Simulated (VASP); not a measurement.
Set up this calculation in VASP 6.6.1, as the native input.

- Task: single point
- Functional: PBEsol
- Dispersion: D3(BJ)
- Potentials or basis: VASP PAW PBE potentials, release 64 (Se, Mo_sv, S)
- Cutoff: 400 eV
- k mesh: 12 × 12 × 1
- Occupations: gaussian, width 0.04 eV
- Spin: no spin polarisation
- Dipole correction: yes
- Further INCAR settings: ALGO = Normal; EDIFF = 1e-06; NBANDS = 20; NELMDL = -8

The structure of MoSeS lies in POSCAR:

```
MoSeS
1.0
    3.2249215718      0.0000000000      0.0000000000
   -1.6124607859      2.7928640064      0.0000000000
    0.0000000000      0.0000000000     24.5200000000
Se Mo S
1 1 1
Direct
    0.3333333333      0.6666666667      0.5551206523
    0.6666666667      0.3333333333      0.6238543403
    0.3333333333      0.6666666667      0.6853983520
```

These files were run (other wordings do the same):

INCAR

```
ALGO     = Normal         # electronic algorithm
DIPOL    = 0.5 0.5 0.621
EDIFF    = 1E-6           # SCF threshold, eV
ENCUT    = 400            # plane-wave cutoff, eV
GGA      = PS             # functional
GGA_COMPAT= False        
IDIPOL   = 3            
ISIF     = 2              # what is computed and relaxed
ISMEAR   = 0              # smearing method
IVDW     = 12             # dispersion correction
LASPH    = True           # aspherical terms in the spheres
LCHARG   = False          # write CHGCAR
LDIPOL   = True         
LREAL    = False          # projectors in reciprocal space
LWAVE    = False          # write WAVECAR
NBANDS   = 20             # bands
NELM     = 120            # most SCF steps
NELMDL   = -8           
PREC     = Accurate       # precision mode
SIGMA    = 0.04           # smearing width, eV
```

KPOINTS

```
k-points
0
Gamma
  12 12 1
```

Potentials or basis: VASP PAW PBE potentials, release 64 (Se, Mo_sv, S).

Launch:

```sh
$ cat potpaw_PBE.64/Se/POTCAR potpaw_PBE.64/Mo_sv/POTCAR potpaw_PBE.64/S/POTCAR > POTCAR
$ mpirun -np 1 vasp_std > vasp.out
```

Results of the run:

The largest force is 0.094 eV/Å and the band gap on the k mesh is 1.58 eV (least direct gap 1.62 eV). The dispersion energy per atom is -0.263 eV.

Caveat: the PAW data sets were made with another functional, which shifts forces and pressure a little.

Run time: 2.7 min on 1 thread of AMD EPYC 7R43 64-Core Processor (Zen 3), on a shared host, peak memory 0.26 GiB.
